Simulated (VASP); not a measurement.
# SiO2 (P1) in VASP: further runs

Runs on SiO2. Level: LDA. Tasks: single point.

Everything below comes from runs of VASP 6.6.1. Logs are shortened: lines on timing, memory, paths and dates and some standing lists are left out, and cuts for length are marked.

## 1. The cell of the first run

The typed cell holds 12 atoms: a = 4.954 Å, b = 4.954 Å, c = 6.890 Å, α = 90.00°, β = 90.02°, γ = 90.03°.

## 2. Single point, LDA

The input, INCAR:

```
SYSTEM = SiO2
  PREC = Accurate
  ENCUT = 600
  EDIFF = 1E-6
  ISMEAR = 0
  SIGMA = 0.05
  LREAL = .FALSE.
  LASPH = .TRUE.
  NELM = 120
  ALGO = Normal
  ISIF = 2
  LWAVE = .FALSE.
  LCHARG = .FALSE.
  NBANDS = 44
  GGA_COMPAT = .FALSE.
```

The input, KPOINTS:

```
regular mesh
0
G
  4 4 4
  0 0 0
```

The input, POSCAR:

```
SiO2
1.0
    4.9539410451     -0.0015008521     -0.0006983442
   -0.0015008521      4.9541665691      0.0001787405
   -0.0009709183      0.0002485056      6.8899983059
Si O
4 8
Direct
    0.3033416260      0.3030630445      0.0000213271
    0.1966870953      0.8029971414      0.2500373932
    0.6966796375      0.6969270300      0.4999975825
    0.8032205306      0.1969680969      0.7499311637
    0.2394923893      0.1105792070      0.1823438218
    0.3887194945      0.7363661482      0.4321067098
    0.7608043227      0.8892913924      0.6823466788
    0.6111186111      0.2638274854      0.9318224489
    0.7392833023      0.3892938650      0.5675537308
    0.8887268229      0.7636677691      0.3179782093
    0.2608324687      0.6105894762      0.0677984779
    0.1110936991      0.2364293441      0.8180624562
```

Potentials or basis: VASP PAW LDA potentials, release 64 (Si, O).

Launch:

```sh
$ cat potpaw_LDA.64/Si/POTCAR potpaw_LDA.64/O/POTCAR > POTCAR
$ mpirun -np 1 vasp_std > vasp.out
```

OUTCAR:

```text
SYSTEM = SiO2
   PREC = Accurate
   ENCUT = 600
   EDIFF = 1E-6
   ISMEAR = 0
   LREAL = .FALSE.
   LASPH = .TRUE.
   NELM = 120
   ISIF = 2

 ion  position               nearest neighbor table
   1  0.303  0.303  0.000-   8 1.61  11 1.61  12 1.61   5 1.61   4 3.06   4 3.06   2 3.06   2 3.06

   2  0.197  0.803  0.250-   5 1.61  10 1.61  11 1.61   6 1.61   3 3.06   3 3.06   1 3.06   1 3.06

   3  0.697  0.697  0.500-   9 1.61   6 1.61   7 1.61  10 1.61   2 3.06   2 3.06   4 3.06   4 3.06

   4  0.803  0.197  0.750-  12 1.61   7 1.61   8 1.61   9 1.61   3 3.06   3 3.06   1 3.06   1 3.06

   5  0.239  0.111  0.182-   2 1.61   1 1.61
   6  0.389  0.736  0.432-   3 1.61   2 1.61
   7  0.761  0.889  0.682-   4 1.61   3 1.61
   8  0.611  0.264  0.932-   1 1.61   4 1.61
   9  0.739  0.389  0.568-   3 1.61   4 1.61
  10  0.889  0.764  0.318-   2 1.61   3 1.61
  11  0.261  0.611  0.068-   1 1.61   2 1.61
  12  0.111  0.236  0.818-   4 1.61   1 1.61

  LATTYP: Found a triclinic cell.
 ALAT       =     4.9539413217
 B/A-ratio  =     1.4138172263
 C/A-ratio  =     1.9840978755
 COS(alpha) =     0.0000715204
 COS(beta)  =     0.5045103959
 COS(gamma) =     0.7068764195

  Lattice vectors:

 A1 = (  -4.9539410451,   0.0015008521,   0.0006983442)
 A2 = (  -4.9524401930,  -4.9526657170,   0.0005196037)
 A3 = (  -4.9564128155,   4.9559159268,   6.8908753906)

Analysis of symmetry for initial positions (statically):
=====================================================================
 Subroutine PRICEL returns:
 Original cell was already a primitive cell.

 Routine SETGRP: Setting up the symmetry group for a
 triclinic supercell.

 Subroutine GETGRP returns: Found  1 space group operations
 (whereof  1 operations were pure point group operations)
 out of a pool of  2 trial point group operations.

The static configuration has the point symmetry C_1 .

Analysis of symmetry for dynamics (positions and initial velocities):
=====================================================================
 Subroutine PRICEL returns:
 Original cell was already a primitive cell.

 Routine SETGRP: Setting up the symmetry group for a
 triclinic supercell.

 Subroutine GETGRP returns: Found  1 space group operations
 (whereof  1 operations were pure point group operations)
 out of a pool of  2 trial point group operations.

The dynamic configuration has the point symmetry C_1 .

 Subroutine INISYM returns: Found  1 space group operations
 (whereof  1 operations are pure point group operations),
 and found     1 'primitive' translations

----------------------------------------------------------------------------------------

                                     Primitive cell

  volume of cell :     169.0988

  direct lattice vectors                    reciprocal lattice vectors
     4.953941045 -0.001500852 -0.000698344     0.201859510  0.000061152  0.000028443
    -0.001500852  4.954166569  0.000178740     0.000061152  0.201850317 -0.000007272
    -0.000970918  0.000248506  6.889998306     0.000020458 -0.000005230  0.145137920

  length of vectors
     4.953941322  4.954166800  6.889998379     0.201859521  0.201850327  0.145137921

  position of ions in fractional coordinates (direct lattice)
     0.303341626  0.303063045  0.000021327
     0.196687095  0.802997141  0.250037393
     0.696679637  0.696927030  0.499997583
     0.803220531  0.196968097  0.749931164
     0.239492389  0.110579207  0.182343822
     0.388719495  0.736366148  0.432106710
     0.760804323  0.889291392  0.682346679
     0.611118611  0.263827485  0.931822449
     0.739283302  0.389293865  0.567553731
     0.888726823  0.763667769  0.317978209
     0.260832469  0.610589476  0.067798478
     0.111093699  0.236429344  0.818062456

  ion indices of the primitive-cell ions
   primitive index   ion index
                 1           1
                 2           2
                 3           3
                 4           4
                 5           5
                 6           6
                 7           7
                 8           8
                 9           9
                10          10
                11          11
                12          12

----------------------------------------------------------------------------------------

 KPOINTS: regular mesh

Automatic generation of k-mesh.
 Grid dimensions read from file:
 generate k-points for:    4    4    4

 Generating k-lattice:

  Cartesian coordinates                     Fractional coordinates (reciprocal lattice)
     0.050464877  0.000015288  0.000007111     0.250000000  0.000000000  0.000000000
     0.000015288  0.050462579 -0.000001818     0.000000000  0.250000000 -0.000000000
     0.000005115 -0.000001308  0.036284480     0.000000000  0.000000000  0.250000000

  Length of vectors
     0.050464880  0.050462582  0.036284480

  Shift w.r.t. Gamma in fractional coordinates (k-lattice)
     0.000000000  0.000000000  0.000000000

 Subroutine IBZKPT returns following result:
 ===========================================

 Found     36 irreducible k-points:

 Following reciprocal coordinates:
            Coordinates               Weight
  0.000000  0.000000  0.000000      1.000000
  0.250000 -0.000000  0.000000      2.000000
  0.000000  0.250000 -0.000000      2.000000
  0.500000 -0.000000  0.000000      1.000000
  0.000000  0.500000 -0.000000      1.000000
  0.250000  0.250000  0.000000      2.000000
[... 16 lines left out ...]
  0.250000  0.500000  0.250000      2.000000
  0.500000  0.250000 -0.250000      2.000000
 [... further k-points ...]
   k-points           NKPTS =     36   k-points in BZ     NKDIM =     36   number of bands    NBANDS=     44
   number of dos      NEDOS =    301   number of ions     NIONS =     12
   total plane-waves  NPLWV =  89600
   dimension x,y,z NGX =    40 NGY =   40 NGZ =   56
   dimension x,y,z NGXF=    80 NGYF=   80 NGZF=  112
   ions per type =               4   8
   NGX,Y,Z   is equivalent  to a cutoff of  13.42, 13.42, 13.51 a.u.
   NGXF,Y,Z  is equivalent  to a cutoff of  26.85, 26.85, 27.02 a.u.
 SYSTEM =  SiO2
   PREC   = accura    normal or accurate (medium, high low for compatibility)
   ISTART =      0    job   : 0-new  1-cont  2-samecut
   ICHARG =      2    charge: 1-file 2-atom 10-const
   ISPIN  =      1    spin polarized calculation?
   LNONCOLLINEAR =      F non collinear calculations
   LSORBIT =      F    spin-orbit coupling
   LASPH  =      T    aspherical Exc in radial PAW
   ENCUT  =  600.0 eV  44.10 Ry    6.64 a.u.   9.89  9.89 13.76*2*pi/ulx,y,z
   NELM   =    120;   NELMIN=  2; NELMDL= -5     # of ELM steps
   EDIFF  = 0.1E-05   stopping-criterion for ELM
   LREAL  =      F    real-space projection
   EDIFFG = 0.1E-04   stopping-criterion for IOM
   NSW    =      0    number of steps for IOM
   IBRION =     -1    ionic relax: 0-MD 1-quasi-New 2-CG
   NFREE  =      0    steps in history (QN), initial steepest desc. (CG)
   ISIF   =      2    stress and relaxation
   ISYM   =      2    0-nonsym 1-usesym 2-fastsym
   POTIM  = 0.5000    time-step for ionic-motion
   TEBEG  =    0.0;   TEEND  =   0.0 temperature during run
   PSTRESS=    0.0 pullay stress
   NELECT =      64.0000    total number of electrons
   NUPDOWN=      -1.0000    fix difference up-down
   EMIN   =  10.00;   EMAX   =-10.00  energy-range for DOS
   EFERMI =   0.00;   METHOD = LEGACY
   ISMEAR =     0;   SIGMA  =   0.05  broadening in eV -4-tet -1-fermi 0-gaus
   EFERMI_NEDOS =   21; number of points for ismear=-14 and -15
   IALGO  =     38    algorithm
   IMIX   =      4    mixing-type and parameters
     AMIX     =   0.40;   BMIX     =  1.00
     AMIX_MAG =   1.60;   BMIX_MAG =  1.00
  volume/ion in A,a.u.               =      14.09        95.09
  Fermi-wavevector in a.u.,A,eV,Ry     =   1.184190  2.237794 19.079525  1.402306
  Thomas-Fermi vector in A             =   2.320409
   LORBIT       =      0    0 simple, 1 ext, 2 COOP (PROOUT), +10 PAW based schemes
   GGA     = CA    functional components
   LHFCALC =     F    Hartree Fock is set to
   AEXX    =    0.0000 exact exchange contribution
   IVDW    =     0    specifies the selected vdW correction
   LEPSILON=     F    determine dielectric tensor
   LRPA    =     F    only Hartree local field effects (RPA)
 non-spin polarized calculation
 Gauss-broadening in eV      SIGMA  =   0.05
  energy-cutoff  :      600.00
  volume of cell :      169.10
 maximum number of plane-waves:      5684
   NGX = 19   NGY = 19   NGZ = 27

 number of electron      63.9999992 magnetization

 Free energy of the ion-electron system (eV)
  ---------------------------------------------------
  ext. energy  EPLUGINS =         0.00000000
  ---------------------------------------------------
  free energy    TOTEN  =      -103.78164735 eV

  energy without entropy =     -103.78164735  energy(sigma->0) =     -103.78164735

 E-fermi :   0.2016     XC(G=0):  -9.0851

 val. band max:       -0.0136266853   @ k =   0.0000   0.0000   0.0000
 cond. band min:       5.5317038736   @ k =   0.0000   0.0000   0.0000
 fundamental gap:      5.5453305589
 Fermi energy:         0.2016150777

 k-point     1 :       0.0000    0.0000    0.0000
  band No.  band energies     occupation
      1     -19.2845      2.00000
      2     -18.3412      2.00000
      3     -18.3404      2.00000
      4     -17.1147      2.00000
      5     -17.0641      2.00000
      6     -17.0568      2.00000
[... 36 lines left out ...]
     43      11.2352      0.00000
     44      11.3873      0.00000

 k-point     2 :       0.2500   -0.0000    0.0000
  band No.  band energies     occupation
      1     -19.1510      2.00000
      2     -18.4759      2.00000
      3     -18.1820      2.00000
      4     -17.2771      2.00000
      5     -17.1240      2.00000
      6     -17.0977      2.00000
[... 36 lines left out ...]
     43      11.0733      0.00000
     44      11.3314      0.00000

 k-point     3 :       0.0000    0.2500   -0.0000
  band No.  band energies     occupation
      1     -19.1511      2.00000
      2     -18.4765      2.00000
      3     -18.1813      2.00000
      4     -17.2771      2.00000
      5     -17.1240      2.00000
      6     -17.0977      2.00000
[... 36 lines left out ...]
     43      11.0788      0.00000
     44      11.3415      0.00000

 k-point     4 :       0.5000   -0.0000    0.0000
  band No.  band energies     occupation
      1     -18.8169      2.00000
      2     -18.8164      2.00000
      3     -17.7626      2.00000
      4     -17.7623      2.00000
      5     -17.1321      2.00000
      6     -17.1316      2.00000
[... 882 lines left out ...]
     43      10.8304      0.00000
     44      11.2544      0.00000

 k-point    23 :       0.2500    0.5000    0.2500
  band No.  band energies     occupation
      1     -18.6692      2.00000
      2     -18.6689      2.00000
      3     -17.9209      2.00000
      4     -17.9204      2.00000
      5     -17.1299      2.00000
      6     -17.1295      2.00000
[... 36 lines left out ...]
     43      11.0957      0.00000
     44      11.0972      0.00000

 k-point    24 :       0.5000    0.2500   -0.2500
  band No.  band energies     occupation
      1     -18.6691      2.00000
      2     -18.6686      2.00000
      3     -17.9212      2.00000
      4     -17.9207      2.00000
      5     -17.1298      2.00000
      6     -17.1294      2.00000
[... 36 lines left out ...]
     43      11.0989      0.00000
     44      11.1014      0.00000

 [... further k-points ...]

------------------------ aborting loop because EDIFF is reached ----------------------------------------

  FORCE on cell =-STRESS in cart. coord.  units (eV):
  Direction    XX          YY          ZZ          XY          YZ          ZX
  --------------------------------------------------------------------------------------
  -------------------------------------------------------------------------------------
  Total        0.3314674      0.3241554      0.2630961      0.0160118     -0.0023734      0.0189928
  in kB        3.1405873      3.0713075      2.4927828      0.1517090     -0.0224875      0.1799525
  external PRESSURE =       2.9015592 kB  Pullay stress =       0.0000000 kB

 VOLUME and BASIS-vectors are now :
 -----------------------------------------------------------------------------
  energy-cutoff  :      600.00
  volume of cell :      169.10
      direct lattice vectors                 reciprocal lattice vectors
     4.953941045 -0.001500852 -0.000698344     0.201859510  0.000061152  0.000028443
    -0.001500852  4.954166569  0.000178740     0.000061152  0.201850317 -0.000007272
    -0.000970918  0.000248506  6.889998306     0.000020458 -0.000005230  0.145137920

 POSITION                                       TOTAL-FORCE (eV/Angst)
 -----------------------------------------------------------------------------------
      1.50228      1.50097     -0.00001         0.017404      0.019568      0.001415
      0.97293      3.97795      1.72276        -0.017511      0.018761      0.000536
      3.44978      3.45177      3.44462        -0.018258     -0.018241     -0.000764
      3.97808      0.97479      5.16650         0.018929     -0.017096      0.001874
      1.18609      0.54751      1.25620        -0.003585      0.017817      0.015667
      1.92417      3.64760      2.97707        -0.017549     -0.003397      0.015838
      3.76698      4.40473      4.70100         0.001163     -0.017928      0.016083
      3.02614      1.30636      6.41988         0.020007     -0.000018      0.018003
      3.66123      1.92766      3.91000        -0.003641     -0.017545     -0.016906
      4.40125      3.78208      2.19039        -0.017773      0.002308     -0.016427
      1.29117      3.02459      0.46706         0.001726      0.017122     -0.017959
      0.54920      1.17135      5.63641         0.019088     -0.001350     -0.017360
 -----------------------------------------------------------------------------------
    total drift:                               -0.000023      0.000016     -0.000055

  FREE ENERGIE OF THE ION-ELECTRON SYSTEM (eV)
  ---------------------------------------------------
  free  energy   TOTEN  =      -103.7816473480 eV

  energy  without entropy=     -103.7816473480  energy(sigma->0) =     -103.78164735
```

It took 6.8 min on 1 thread of Oxide Virtual Turin-like, shared host; peak memory 0.34 GiB.

What came out:

| Item | Value |
| --- | --- |
| Free energy | -103.7816 eV |
| Pressure | 0.3 GPa |
| Largest force | 0.027 eV/Å |
| Band gap on the k mesh | 5.55 eV |

Forces in eV/Å, atoms in the order of the input:
```
Si   0.017  0.020  0.001
Si  -0.018  0.019  0.001
Si  -0.018 -0.018 -0.001
Si   0.019 -0.017  0.002
O   -0.004  0.018  0.016
O   -0.018 -0.003  0.016
O    0.001 -0.018  0.016
O    0.020  0.000  0.018
O   -0.004 -0.018 -0.017
O   -0.018  0.002 -0.016
O    0.002  0.017 -0.018
O    0.019 -0.001 -0.017
```

Levels at points of the mesh, in eV from the valence-band top:
```tsv
k point	band 28	band 29	band 30	band 31	band 32	band 33	band 34	band 35	band 36	band 37
(0.00, 0.00, 0.00)	-1.27	-0.69	-0.31	-0.30	0.00	5.55	8.60	8.60	9.11	9.11
(0.50, 0.00, 0.00)	-1.02	-0.67	-0.67	-0.49	-0.49	7.60	7.60	9.01	9.01	9.64
(0.00, 0.50, 0.00)	-1.02	-0.66	-0.65	-0.51	-0.50	7.60	7.60	9.01	9.02	9.64
(0.50, 0.50, 0.00)	-1.34	-0.60	-0.60	-0.55	-0.54	8.53	8.53	8.68	8.68	9.53
(0.00, 0.00, 0.50)	-0.86	-0.55	-0.55	-0.40	-0.40	6.81	6.81	9.18	9.18	9.50
(0.50, 0.00, 0.50)	-1.02	-0.94	-0.94	-0.18	-0.18	7.98	7.99	8.74	8.74	9.08
(0.00, 0.50, 0.50)	-1.02	-0.94	-0.94	-0.18	-0.18	7.98	7.98	8.75	8.75	9.07
(0.50, 0.50, 0.50)	-1.36	-0.62	-0.62	-0.62	-0.62	9.03	9.03	9.03	9.03	9.63
```

A k mesh can miss the band edges.

## 3. Single point, LDA

The input, INCAR:

```
SYSTEM = SiO2
PREC     = Accurate       ! precision mode
ENCUT    = 600            ! plane-wave cutoff, eV
EDIFF    = 1E-6           ! SCF threshold, eV
ISMEAR   = 1              ! smearing method
SIGMA    = 0.05           ! smearing width, eV
LREAL    = .FALSE.        ! projectors in reciprocal space
LASPH    = .TRUE.         ! aspherical terms in the spheres
NELM     = 120            ! most SCF steps
ALGO     = Normal         ! electronic algorithm
ISIF     = 2              ! what is computed and relaxed
LWAVE    = .FALSE.        ! write WAVECAR
LCHARG   = .FALSE.        ! write CHGCAR
NBANDS   = 44             ! bands
GGA_COMPAT= .FALSE.
```

KPOINTS is that of step 2.

POSCAR is that of step 2.

Potentials or basis: VASP PAW LDA potentials, release 64 (Si, O).

Launch:

```sh
$ cat potpaw_LDA.64/Si/POTCAR potpaw_LDA.64/O/POTCAR > POTCAR
$ mpirun -np 1 vasp_std > vasp.out
```

Run time: 5.7 min. Hardware: 1 thread of Oxide Virtual Turin-like, shared host; peak memory 0.34 GiB.

It converged, with:

| Property | Result |
| --- | --- |
| Free energy | -103.7816 eV |
| Pressure | 0.3 GPa |
| Largest force | 0.027 eV/Å |
| Band gap on the k mesh | 5.55 eV |

Forces on the atoms (eV/Å):
```
Si   0.017  0.020  0.001
Si  -0.018  0.019  0.001
Si  -0.018 -0.018 -0.001
Si   0.019 -0.017  0.002
O   -0.004  0.018  0.016
O   -0.018 -0.003  0.016
O    0.001 -0.018  0.016
O    0.020  0.000  0.018
O   -0.004 -0.018 -0.017
O   -0.018  0.002 -0.016
O    0.002  0.017 -0.018
O    0.019 -0.001 -0.017
```

Levels at points of the mesh, in eV from the valence-band top:
| k point | band 29 | band 30 | band 31 | band 32 | band 33 | band 34 | band 35 | band 36 |
| --- | --- | --- | --- | --- | --- | --- | --- | --- |
| (0.00, 0.00, 0.00) | -0.69 | -0.31 | -0.30 | 0.00 | 5.55 | 8.60 | 8.60 | 9.11 |
| (0.50, 0.00, 0.00) | -0.67 | -0.67 | -0.49 | -0.49 | 7.60 | 7.60 | 9.01 | 9.01 |
| (0.00, 0.50, 0.00) | -0.66 | -0.65 | -0.51 | -0.50 | 7.60 | 7.60 | 9.01 | 9.02 |
| (0.50, 0.50, 0.00) | -0.60 | -0.60 | -0.55 | -0.54 | 8.53 | 8.53 | 8.68 | 8.68 |
| (0.00, 0.00, 0.50) | -0.55 | -0.55 | -0.40 | -0.40 | 6.81 | 6.81 | 9.18 | 9.18 |
| (0.50, 0.00, 0.50) | -0.94 | -0.94 | -0.18 | -0.18 | 7.98 | 7.99 | 8.74 | 8.74 |
| (0.00, 0.50, 0.50) | -0.94 | -0.94 | -0.18 | -0.18 | 7.98 | 7.98 | 8.75 | 8.75 |
| (0.50, 0.50, 0.50) | -0.62 | -0.62 | -0.62 | -0.62 | 9.03 | 9.03 | 9.03 | 9.03 |

A k mesh can miss the band edges. Expect the measured gap to be larger: semilocal functionals such as LDA lack the derivative discontinuity.
